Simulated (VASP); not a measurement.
The system is HfCl6.

```
CELL_PARAMETERS angstrom
5.78225 0.00000 0.00000
0.00000 5.78225 0.00000
0.00000 0.00000 5.78225
ATOMIC_POSITIONS crystal
Hf 0.00000 0.00000 0.00000
Cl 0.20168 0.50000 0.50000
Cl 0.50000 0.50000 0.79832
Cl 0.50000 0.50000 0.20168
Cl 0.50000 0.20168 0.50000
Cl 0.50000 0.79832 0.50000
Cl 0.79832 0.50000 0.50000
```

The cell was generated, and may not be a known phase.

```yaml
Program: VASP 6.6.1
Task: relaxation of cell and atoms
Functional: PBE
Potentials_or_basis: VASP PAW PBE potentials, release 64 (Hf_pv, Cl)
Cutoff: 600 eV
k_mesh: 4 × 4 × 4
Occupations: gaussian, width 0.1 eV
Spin: no spin polarisation
```

At the start: pressure 16.4 GPa; volume 27.62 Å³/atom.

How do energy, volume and symmetry change on relaxing?

Over 11 steps the energy falls by 980.4 meV/atom and the volume is 49.45 Å³/atom (+79.0 %); space group Pm-3m (No. 221, to 0.1 Å) before and after.

Step by step:
| step | energy change (eV) | largest force (eV/Å) | pressure (GPa) | volume (Å³) |
| --- | --- | --- | --- | --- |
| 1 | 0.0000 | 5.1676 | 16.40 | 193.33 |
| 2 | -6.6303 | 0.0519 | 1.66 | 283.67 |
| 3 | -6.6879 | 0.3208 | 1.55 | 291.56 |
| 4 | -6.7037 | 0.9028 | 1.57 | 307.78 |
| 5 | -6.7094 | 0.8086 | 1.55 | 305.14 |
| 6 | -6.8124 | 0.4806 | -0.27 | 328.13 |
| 7 | -6.8348 | 0.1517 | 0.21 | 320.78 |
| 8 | -6.8439 | 0.1272 | 0.16 | 324.74 |
| 9 | -6.8598 | 0.0545 | 0.04 | 336.80 |
| 10 | -6.8529 | 0.0866 | -0.06 | 361.80 |
| 11 | -6.8625 | 0.0070 | -0.01 | 346.15 |

Final structure:
```cif
data_structure
_symmetry_space_group_name_H-M 'P 1'
_symmetry_Int_Tables_number 1
_cell_length_a 7.0214
_cell_length_b 7.0214
_cell_length_c 7.0214
_cell_angle_alpha 90.000
_cell_angle_beta 90.000
_cell_angle_gamma 90.000
_cell_volume 346.15
loop_
_atom_site_label
_atom_site_type_symbol
_atom_site_fract_x
_atom_site_fract_y
_atom_site_fract_z
_atom_site_occupancy
Hf1 Hf 0.00000 0.00000 0.00000 1
Cl1 Cl 0.14940 0.50000 0.50000 1
Cl2 Cl 0.50000 0.50000 0.85060 1
Cl3 Cl 0.50000 0.50000 0.14940 1
Cl4 Cl 0.50000 0.14940 0.50000 1
Cl5 Cl 0.50000 0.85060 0.50000 1
Cl6 Cl 0.85060 0.50000 0.50000 1
```

Caveat: the volume moved by over 15 % at a fixed basis, so the end points are rough; the highest band is partly filled, so the run has too few bands.

The PBE cell relaxation behind this (7 atoms in its input) needed 11 min on one MPI rank of Intel Xeon Platinum 8375C (Ice Lake). Command: `mpirun -np 1 vasp_std > vasp.out`. The host was shared with other jobs.
